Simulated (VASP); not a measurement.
# LaBi3 (Fm-3m) in VASP: single point with LDA

Aim: the single point of LaBi3 with LDA.

All numbers are computed with VASP 6.6.1; they aren't measurements. Logs are shortened: lines on timing, memory, paths and dates and some standing lists are left out, and cuts for length are marked.

## (1) The cell of the first run

It takes space group Fm-3m (No. 225, cubic). Conventional cell: a = 7.813 Å, b = 7.813 Å, c = 7.813 Å, α = 90.00°, β = 90.00°, γ = 90.00°. La (site symmetry m-3m) has 14 Bi at 3.38 to 3.91 Å within 4.4 Å. Within 4.4 Å of Bi (site symmetry m-3m) lie 8 Bi at 3.38 Å and 6 La at 3.91 Å. Bi (site symmetry -43m) has 4 La at 3.38 Å and 10 Bi at 3.38 to 3.91 Å within 4.4 Å.

## (2) Single point, LDA

File INCAR:

```
  PREC = Accurate
  ENCUT = 500
  EDIFF = 1E-6
  ISMEAR = 1
  SIGMA = 0.1
  LREAL = F
  LASPH = T
  NELM = 200
  ALGO = Normal
  ISIF = 2
  LWAVE = F
  LCHARG = T
  LELF = T
  LVHAR = T
  NBANDS = 36
  GGA_COMPAT = F
  LMAXMIX = 6
```

File KPOINTS:

```
regular mesh
0
Gamma
  5 5 5
```

File POSCAR:

```
LaBi3
1.0
    0.0000000000      3.9064568202      3.9064568202
    3.9064568202      0.0000000000      3.9064568202
    3.9064568202      3.9064568202      0.0000000000
La Bi
1 3
Direct
    0.0000000000      0.0000000000      0.0000000000
    0.5000000000      0.5000000000      0.5000000000
    0.2500000000      0.2500000000      0.2500000000
    0.7500000000      0.7500000000      0.7500000000
```

Potentials or basis: VASP PAW LDA potentials, release 64 (La, Bi_d).

On the command line:

```console
$ cat potpaw_LDA.64/La/POTCAR potpaw_LDA.64/Bi_d/POTCAR > POTCAR
$ mpirun -np 1 vasp_std > vasp.out
```

OUTCAR:

```text
PREC = Accurate
   ENCUT = 500
   EDIFF = 1E-6
   ISMEAR = 1
   LREAL = F
   LASPH = T
   NELM = 200
   ISIF = 2

 ion  position               nearest neighbor table
   1  0.000  0.000  0.000-   3 3.38   4 3.38   4 3.38   4 3.38   4 3.38   3 3.38   3 3.38   3 3.38

   2  0.500  0.500  0.500-   3 3.38   4 3.38   3 3.38   3 3.38   3 3.38   4 3.38   4 3.38   4 3.38

   3  0.250  0.250  0.250-   1 3.38   2 3.38   1 3.38   1 3.38   1 3.38   2 3.38   2 3.38   2 3.38
                             4 3.91   4 3.91   4 3.91   4 3.91   4 3.91   4 3.91
   4  0.750  0.750  0.750-   1 3.38   2 3.38   2 3.38   2 3.38   2 3.38   1 3.38   1 3.38   1 3.38
                             3 3.91   3 3.91   3 3.91   3 3.91   3 3.91   3 3.91

  LATTYP: Found a face centered cubic cell.
 ALAT       =     7.8129136404

  Lattice vectors:

 A1 = (   0.0000000000,   3.9064568202,   3.9064568202)
 A2 = (   3.9064568202,   0.0000000000,   3.9064568202)
 A3 = (   3.9064568202,   3.9064568202,   0.0000000000)

Analysis of symmetry for initial positions (statically):
=====================================================================
 Subroutine PRICEL returns:
 Original cell was already a primitive cell.

 Routine SETGRP: Setting up the symmetry group for a
 face centered cubic supercell.

 Subroutine GETGRP returns: Found 48 space group operations
 (whereof 48 operations were pure point group operations)
 out of a pool of 48 trial point group operations.

The static configuration has the point symmetry O_h .

Analysis of symmetry for dynamics (positions and initial velocities):
=====================================================================
 Subroutine PRICEL returns:
 Original cell was already a primitive cell.

 Routine SETGRP: Setting up the symmetry group for a
 face centered cubic supercell.

 Subroutine GETGRP returns: Found 48 space group operations
 (whereof 48 operations were pure point group operations)
 out of a pool of 48 trial point group operations.

The dynamic configuration has the point symmetry O_h .

 Subroutine INISYM returns: Found 48 space group operations
 (whereof 48 operations are pure point group operations),
 and found     1 'primitive' translations

----------------------------------------------------------------------------------------

                                     Primitive cell

  volume of cell :     119.2282

  direct lattice vectors                    reciprocal lattice vectors
[... 75 lines left out ...]
   NELM   =    200;   NELMIN=  2; NELMDL= -5     # of ELM steps
   EDIFF  = 0.1E-05   stopping-criterion for ELM
   LREAL  =      F    real-space projection
   EDIFFG = 0.1E-04   stopping-criterion for IOM
   NSW    =      0    number of steps for IOM
   IBRION =     -1    ionic relax: 0-MD 1-quasi-New 2-CG
   NFREE  =      0    steps in history (QN), initial steepest desc. (CG)
   ISIF   =      2    stress and relaxation
   ISYM   =      2    0-nonsym 1-usesym 2-fastsym
   POTIM  = 0.5000    time-step for ionic-motion
   TEBEG  =    0.0;   TEEND  =   0.0 temperature during run
   PSTRESS=    0.0 pullay stress
   NELECT =      56.0000    total number of electrons
   NUPDOWN=      -1.0000    fix difference up-down
   EMIN   =  10.00;   EMAX   =-10.00  energy-range for DOS
   EFERMI =   0.00;   METHOD = LEGACY
   ISMEAR =     1;   SIGMA  =   0.10  broadening in eV -4-tet -1-fermi 0-gaus
   EFERMI_NEDOS =   21; number of points for ismear=-14 and -15
   IALGO  =     38    algorithm
   IMIX   =      4    mixing-type and parameters
     AMIX     =   0.40;   BMIX     =  1.00
     AMIX_MAG =   1.60;   BMIX_MAG =  1.00
  volume/ion in A,a.u.               =      29.81       201.15
  Fermi-wavevector in a.u.,A,eV,Ry     =   1.272559  2.404787 22.033350  1.619406
  Thomas-Fermi vector in A             =   2.405430
   LORBIT       =      0    0 simple, 1 ext, 2 COOP (PROOUT), +10 PAW based schemes
   GGA     = CA    functional components
   LHFCALC =     F    Hartree Fock is set to
   AEXX    =    0.0000 exact exchange contribution
   IVDW    =     0    specifies the selected vdW correction
   LEPSILON=     F    determine dielectric tensor
   LRPA    =     F    only Hartree local field effects (RPA)
 non-spin polarized calculation
 Methfessel and Paxton  Order N= 1 SIGMA  =   0.10
  energy-cutoff  :      500.00
  volume of cell :      119.23
 maximum number of plane-waves:      3048
   NGX = 21   NGY = 21   NGZ = 21

 number of electron      56.0000026 magnetization

 Free energy of the ion-electron system (eV)
  ---------------------------------------------------
  ext. energy  EPLUGINS =         0.00000000
  ---------------------------------------------------
  free energy    TOTEN  =       -20.62243845 eV

  energy without entropy =      -20.62013093  energy(sigma->0) =      -20.62166928

 E-fermi :   8.8255     XC(G=0): -10.7072

 val. band max:        8.8056049663   @ k =  -0.2000   0.2000   0.0000
 cond. band min:       8.8523259805   @ k =   0.2000   0.0000   0.0000
 fundamental gap:      0.0467210142
 Fermi energy:         8.8255324972

 k-point     1 :       0.0000    0.0000    0.0000
  band No.  band energies     occupation
      1     -24.0857      2.00000
      2     -14.3024      2.00000
      3     -14.3024      2.00000
      4     -14.3024      2.00000
      5     -14.3006      2.00000
      6     -14.3006      2.00000
[... 379 lines left out ...]
     35      10.4798     -0.00000
     36      10.5964     -0.00000

------------------------ aborting loop because EDIFF is reached ----------------------------------------

  FORCE on cell =-STRESS in cart. coord.  units (eV):
  Direction    XX          YY          ZZ          XY          YZ          ZX
  --------------------------------------------------------------------------------------
  -------------------------------------------------------------------------------------
  Total        0.9551593      0.9551593      0.9551593      0.0000000      0.0000000     -0.0000000
  in kB       12.8353383     12.8353383     12.8353383      0.0000000      0.0000000     -0.0000000
  external PRESSURE =      12.8353383 kB  Pullay stress =       0.0000000 kB

 VOLUME and BASIS-vectors are now :
 -----------------------------------------------------------------------------
  energy-cutoff  :      500.00
  volume of cell :      119.23
      direct lattice vectors                 reciprocal lattice vectors
     0.000000000  3.906456820  3.906456820    -0.127993223  0.127993223  0.127993223
     3.906456820  0.000000000  3.906456820     0.127993223 -0.127993223  0.127993223
     3.906456820  3.906456820  0.000000000     0.127993223  0.127993223 -0.127993223

 POSITION                                       TOTAL-FORCE (eV/Angst)
 -----------------------------------------------------------------------------------
      0.00000      0.00000      0.00000         0.000000     -0.000000     -0.000000
      3.90646      3.90646      3.90646         0.000000     -0.000000     -0.000000
      1.95323      1.95323      1.95323         0.000000      0.000000      0.000000
      5.85969      5.85969      5.85969        -0.000000     -0.000000     -0.000000
 -----------------------------------------------------------------------------------
    total drift:                               -0.000000     -0.000000      0.000000

  FREE ENERGIE OF THE ION-ELECTRON SYSTEM (eV)
  ---------------------------------------------------
  free  energy   TOTEN  =       -20.6224384519 eV

  energy  without entropy=      -20.6201309325  energy(sigma->0) =      -20.62166928
```

OSZICAR:

```text
N       E                     dE             d eps       ncg     rms          rms(c)
DAV:   1     0.628547631249E+03    0.62855E+03   -0.25962E+04   760   0.217E+03
DAV:   2     0.784187189818E+02   -0.55013E+03   -0.53056E+03   736   0.470E+02
DAV:   3    -0.127103638189E+02   -0.91129E+02   -0.87963E+02   792   0.218E+02
DAV:   4    -0.205660836770E+02   -0.78557E+01   -0.76116E+01  1144   0.600E+01
DAV:   5    -0.210621354747E+02   -0.49605E+00   -0.49077E+00  1304   0.140E+01    0.344E+00
DAV:   6    -0.206995866528E+02    0.36255E+00   -0.44667E+00  1136   0.175E+01    0.227E+00
DAV:   7    -0.206429696508E+02    0.56617E-01   -0.44327E-01  1064   0.489E+00    0.143E+00
DAV:   8    -0.206337921634E+02    0.91775E-02   -0.32435E-01  1216   0.312E+00    0.453E-01
DAV:   9    -0.206223932691E+02    0.11399E-01   -0.86990E-02  1128   0.191E+00    0.974E-02
DAV:  10    -0.206225389394E+02   -0.14567E-03   -0.29825E-03  1056   0.361E-01    0.605E-02
DAV:  11    -0.206224373020E+02    0.10164E-03   -0.90591E-04  1200   0.200E-01    0.151E-02
DAV:  12    -0.206224430732E+02   -0.57712E-05   -0.77790E-05  1112   0.674E-02    0.143E-02
DAV:  13    -0.206224391796E+02    0.38936E-05   -0.16910E-05  1016   0.298E-02    0.511E-03
DAV:  14    -0.206224388373E+02    0.34231E-06   -0.16455E-05   928   0.243E-02    0.230E-03
DAV:  15    -0.206224384519E+02    0.38541E-06   -0.23495E-06   704   0.113E-02
   1 F= -.20622438E+02 E0= -.20621669E+02  d E =-.230752E-02
```

Wall time 100 s (1 thread of Intel Xeon 8481C, shared host); peak memory 0.22 GiB.

Results:

```
Free energy            : -20.6224 eV
Pressure               : 1.3 GPa
Band gap on the k mesh : zero (bands 28 and 29 overlap by 0.37 eV)
```

Caveat: spin-orbit coupling is left out, which moves the levels of the heavy elements.

The gap in the log of VASP goes by the Fermi energy; the results here count the filled bands.